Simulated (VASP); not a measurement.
# Al (P6/mmm) in VASP: a series of runs, part 2 of 2

VASP 6.6.1. Earlier steps stand in the parts before.

## Step 3: Single point, RPBE (volume scaled by 0.96)

File INCAR:

```
SYSTEM = Al
PREC     = Accurate       ! precision mode
ENCUT    = 520            ! plane-wave cutoff, eV
EDIFF    = 1E-6           ! SCF threshold, eV
ISMEAR   = -1             ! smearing method
SIGMA    = 0.1            ! smearing width, eV
LREAL    = .FALSE.        ! projectors in reciprocal space
LASPH    = .TRUE.         ! aspherical terms in the spheres
NELM     = 100            ! most SCF steps
ALGO     = Normal         ! electronic algorithm
ISIF     = 2              ! what is computed and relaxed
LWAVE    = .FALSE.        ! write WAVECAR
LCHARG   = .TRUE.         ! write CHGCAR
GGA      = RP             ! functional
LELF     = .TRUE.         ! ELF
LVHAR    = .TRUE.       
NBANDS   = 12             ! bands
```

File KPOINTS:

```
regular mesh
0
G
  9 9 12
  0 0 0
```

File POSCAR:

```
Al
1.0
    4.5493187700      0.0000000000      0.0000000000
   -2.2746593850      3.9398256247      0.0000000000
    0.0000000000      0.0000000000      2.8165439558
Al
3
Direct
    1.0000000000      0.0000000000      0.0000000000
    0.3333333333      0.6666666667      0.5000000000
    0.6666666667      0.3333333333      0.5000000000
```

Potentials or basis: VASP PAW PBE potentials, release 64 (Al).

Started as:

```bash
$ cat potpaw_PBE.64/Al/POTCAR > POTCAR
$ mpirun -np 1 vasp_std > vasp.out
```

OUTCAR:

```text
SYSTEM = Al
   PREC = Accurate
   ENCUT = 520
   EDIFF = 1E-6
   ISMEAR = -1
   LREAL = .FALSE.
   LASPH = .TRUE.
   NELM = 100
   ISIF = 2
   GGA = RP

 ion  position               nearest neighbor table
   1  0.000  0.000  0.000-   2 2.98   3 2.98   2 2.98   3 2.98   2 2.98   2 2.98   3 2.98   3 2.98
                             3 2.98   3 2.98   2 2.98   2 2.98
   2  0.333  0.667  0.500-   3 2.63   3 2.63   3 2.63   1 2.98   1 2.98   1 2.98   1 2.98   1 2.98
                             1 2.98
   3  0.667  0.333  0.500-   2 2.63   2 2.63   2 2.63   1 2.98   1 2.98   1 2.98   1 2.98   1 2.98
                             1 2.98

  LATTYP: Found a hexagonal cell.
 ALAT       =     4.5493187700
 C/A-ratio  =     0.6191133438

  Lattice vectors:

 A1 = (   4.5493187700,   0.0000000000,   0.0000000000)
 A2 = (  -2.2746593850,   3.9398256247,   0.0000000000)
 A3 = (   0.0000000000,   0.0000000000,   2.8165439558)

Analysis of symmetry for initial positions (statically):
=====================================================================
 Subroutine PRICEL returns:
 Original cell was already a primitive cell.

 Routine SETGRP: Setting up the symmetry group for a
 hexagonal supercell.

 Subroutine GETGRP returns: Found 24 space group operations
[... 177 lines left out ...]
      2       5.7935      2.00000
      3       5.7935      2.00000
      4       5.8922      2.00000
      5       5.8922      2.00000
      6       6.7561      1.99996
      7       6.8726      1.99988
      8      14.2179      0.00000
      9      15.1521      0.00000
     10      21.4929      0.00000
     11      21.7407      0.00000
     12      21.7409      0.00000
[... 331 lines left out ...]
 k-point    24 :       0.3333    0.3333    0.0833
  band No.  band energies     occupation
      1       0.1233      2.00000
      2       0.1676      2.00000
      3       0.1676      2.00000
      4       9.1030      0.00001
      5       9.3109      0.00000
      6       9.3109      0.00000
      7      14.4968      0.00000
      8      14.4968      0.00000
      9      14.7479      0.00000
     10      17.5969      0.00000
     11      17.5969      0.00000
     12      17.8025      0.00000

 [... further k-points ...]
[... 5 lines left out ...]
  --------------------------------------------------------------------------------------
  -------------------------------------------------------------------------------------
  Total        1.1478859      1.1478859      0.4362588      0.0000000     -0.0000000      0.0000000
  in kB       36.4308569     36.4308569     13.8456995      0.0000000     -0.0000000      0.0000000
  external PRESSURE =      28.9024711 kB  Pullay stress =       0.0000000 kB

 VOLUME and BASIS-vectors are now :
 -----------------------------------------------------------------------------
  energy-cutoff  :      520.00
  volume of cell :       50.48
      direct lattice vectors                 reciprocal lattice vectors
     4.549318770  0.000000000  0.000000000     0.219813130  0.126909170  0.000000000
    -2.274659385  3.939825625  0.000000000     0.000000000  0.253818340  0.000000000
     0.000000000  0.000000000  2.816543956     0.000000000  0.000000000  0.355045054

 POSITION                                       TOTAL-FORCE (eV/Angst)
 -----------------------------------------------------------------------------------
      0.00000      0.00000      0.00000         0.000000      0.000000      0.000000
     -0.00000      2.62655      1.40827        -0.000000      0.000000      0.000000
      2.27466      1.31328      1.40827         0.000000     -0.000000     -0.000000
 -----------------------------------------------------------------------------------
    total drift:                               -0.000000      0.000000     -0.000000

  FREE ENERGIE OF THE ION-ELECTRON SYSTEM (eV)
  ---------------------------------------------------
  free  energy   TOTEN  =       -10.1745456073 eV

  energy  without entropy=      -10.1264748484  energy(sigma->0) =      -10.15051023
```

OSZICAR:

```text
N       E                     dE             d eps       ncg     rms          rms(c)
DAV:   1     0.330415215635E+01    0.33042E+01   -0.29372E+03  2040   0.526E+02
DAV:   2    -0.985855756633E+01   -0.13163E+02   -0.12574E+02  2584   0.755E+01
DAV:   3    -0.102478784675E+02   -0.38932E+00   -0.38563E+00  2652   0.100E+01
DAV:   4    -0.102501758569E+02   -0.22974E-02   -0.22970E-02  2296   0.977E-01
DAV:   5    -0.102502017789E+02   -0.25922E-04   -0.25922E-04  2580   0.104E-01    0.314E+00
DAV:   6    -0.102049608071E+02    0.45241E-01   -0.13492E-02  2380   0.551E-01    0.184E+00
DAV:   7    -0.101750429464E+02    0.29918E-01   -0.21869E-02  2388   0.758E-01    0.237E-01
DAV:   8    -0.101746329999E+02    0.40995E-03   -0.11024E-03  2368   0.157E-01    0.130E-01
DAV:   9    -0.101745449509E+02    0.88049E-04   -0.76268E-05  2444   0.474E-02    0.589E-02
DAV:  10    -0.101745456073E+02   -0.65637E-06   -0.82329E-06  2428   0.129E-02
   1 F= -.10174546E+02 E0= -.10150510E+02  d E =-.480708E-01
```

stdout:

```text
POSCAR found type information on POSCAR Al
 POSCAR found :  1 types and       3 ions
 scaLAPACK will be used
 -----------------------------------------------------------------------------
|                                                                             |
|                                                                             |
|     You enforced a specific xc type in the INCAR file but a different       |
|     I HOPE YOU KNOW WHAT YOU ARE DOING!                                     |
|                                                                             |
 -----------------------------------------------------------------------------

 LDA part: xc-table for (Slater+PW92), standard interpolation
 POSCAR, INCAR and KPOINTS ok, starting setup
 FFT: planning ... GRIDC
 FFT: planning ... GRID_SOFT
 FFT: planning ... GRID
 WAVECAR not read
 entering main loop
```

Wall time 30 s (1 thread of AMD EPYC 7R13 (Zen 3), shared host); peak memory 0.16 GiB.

What came out:

```yaml
Free_energy: -10.1745 eV
Pressure: 2.9 GPa
```

Levels at points of the mesh, in eV from the Fermi level:
```
           k point  band 1  band 2  band 3  band 4  band 5  band 6  band 7  band 8
(0.00, 0.00, 0.00)  -10.96   -2.05   -2.05   -1.95   -1.95   -1.09   -0.97    6.38
(0.00, 0.00, 0.50)   -6.67   -6.05    1.40    1.40    2.14    2.19    2.19    2.65
```

Caveat: the PAW data sets were made with another functional, which shifts forces and pressure a little.

## Step 4: Single point, RPBE

File INCAR:

```
PREC = Accurate
ENCUT = 520
EDIFF = 1E-7
ISMEAR = -1
SIGMA = 0.1
LREAL = False
LASPH = True
NELM = 80
ALGO = Normal
ISIF = 2
LWAVE = False
LCHARG = True
GGA = RP
LELF = True
LVHAR = True
NBANDS = 12
```

File KPOINTS:

```
Automatic mesh
0
Gamma
  9 9 12
```

File POSCAR:

```
Al
1.0
    4.6116459502      0.0000000000      0.0000000000
   -2.3058229751      3.9938025462      0.0000000000
    0.0000000000      0.0000000000      2.8551315447
Al
3
Direct
    1.0000000000      0.0000000000      0.0000000000
    0.3333333333      0.6666666667      0.5000000000
    0.6666666667      0.3333333333      0.5000000000
```

Started as:

```bash
$ cat potpaw_PBE.64/Al/POTCAR > POTCAR
$ mpirun -np 1 vasp_std > vasp.out
```

Wall time 39 s (1 thread of AMD EPYC 7R13 (Zen 3), shared host); peak memory 0.16 GiB.

The run converged. Its results:

| Item | Value |
| --- | --- |
| Free energy | -10.1927 eV |
| Pressure | 0.0 GPa |

Stress tensor (GPa, compression positive):
```
 0.57  0.00  0.00
 0.00  0.57  0.00
 0.00  0.00 -1.28
```

Levels at points of the mesh, in eV from the Fermi level:
```csv
k point,band 1,band 2,band 3,band 4,band 5,band 6,band 7,band 8
"(0.00, 0.00, 0.00)",-10.68,-1.94,-1.94,-1.84,-1.84,-1.17,-1.05,6.18
"(0.00, 0.00, 0.50)",-6.52,-5.87,1.36,1.36,2.08,2.22,2.22,2.56
```

Caveat: the PAW data sets were made with another functional, which shifts forces and pressure a little.

## Step 5: The runs side by side

| cell | k mesh | gap on the mesh (eV) | pressure (GPa) |
| --- | --- | --- | --- |
| a = 4.612, b = 4.612, c = 2.855 Å, angles 90.0, 90.0, 120.0°, 3 atoms | 8 × 8 × 11 | none | -0.2 |
| a = 4.549, b = 4.549, c = 2.817 Å, angles 90.0, 90.0, 120.0°, 3 atoms | 9 × 9 × 12 | none | 2.9 |
| a = 4.612, b = 4.612, c = 2.855 Å, angles 90.0, 90.0, 120.0°, 3 atoms | 9 × 9 × 12 | none | 0.0 |

Alike in all rows: task single point; level RPBE; potentials or basis VASP PAW PBE potentials, release 64 (Al); no spin polarisation; cutoff (eV) 520; smearing fermi-dirac 0.1 eV.

Caveats: the PAW data sets were made with another functional, which shifts forces and pressure a little.

Total energies depend on the potentials used, so only differences within one code and one set of settings carry meaning.
